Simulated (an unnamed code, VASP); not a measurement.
## SnO2: VASP beside the unnamed code

```
CELL_PARAMETERS angstrom
1.61709 0.93363 4.80059
-1.61709 0.93363 4.80059
0.00000 -1.86726 4.80059
ATOMIC_POSITIONS crystal
Sn 0.50000 0.50000 0.50000
O 0.76283 0.76283 0.76283
O 0.23717 0.23717 0.23717
```

Alike in both runs: task relaxation of cell and atoms; functional PBEsol; k mesh 10 × 10 × 10; occupations fermi-dirac, width 0.05 eV; no spin polarisation.

|  | VASP | unnamed code |
| --- | --- | --- |
| version | VASP 6.6.1 | unnamed code |
| potentials or method | VASP PAW PBE potentials, release 64 (Sn_d, O) | unnamed-code PAW |
| plane-wave cutoff (eV) | 600 | 420 |
| valence electrons in the cell | 26 | 26 |

|  | VASP | unnamed code | unnamed code less VASP |
| --- | --- | --- | --- |
| gap on the k mesh at the Fermi level, each at its own relaxed structure (eV) | 1.66 | 1.81 | +0.152 |
| relaxed volume (Å³/atom) | 12.95 | 13.17 | +0.216 |
| relaxed length of the cell vector where the two differ most in proportion (Å) | 4.710 | 4.796 | +0.0859 |

VASP's potentials were made for PBE, not for PBEsol.

Noted on the unnamed code's run: the plane-wave basis is chosen anew once the cell has moved, so the energies of steps on either side of that aren't comparable.

Cost of the runs:

|  | VASP | unnamed code |
| --- | --- | --- |
| wall time | not given | 31 s |
| run on | 1 core | 2 threads |
| processor | Intel Xeon 6975P-C (Granite Rapids) | Arm Neoverse V2 |
| launch command | `mpirun -np 1 vasp_std > vasp.out` | `dft run input.yaml --threads 2 --pin off --max-ram 5632MiB --backend cpu --events-out ev --progress --plain --runs-dir out` |

Each time is that of a single run on a host shared with other jobs, which can slow it. The unnamed code's time covers its whole relaxation, of 15 steps. The unnamed code was a development build. These times show the scale of the cost.
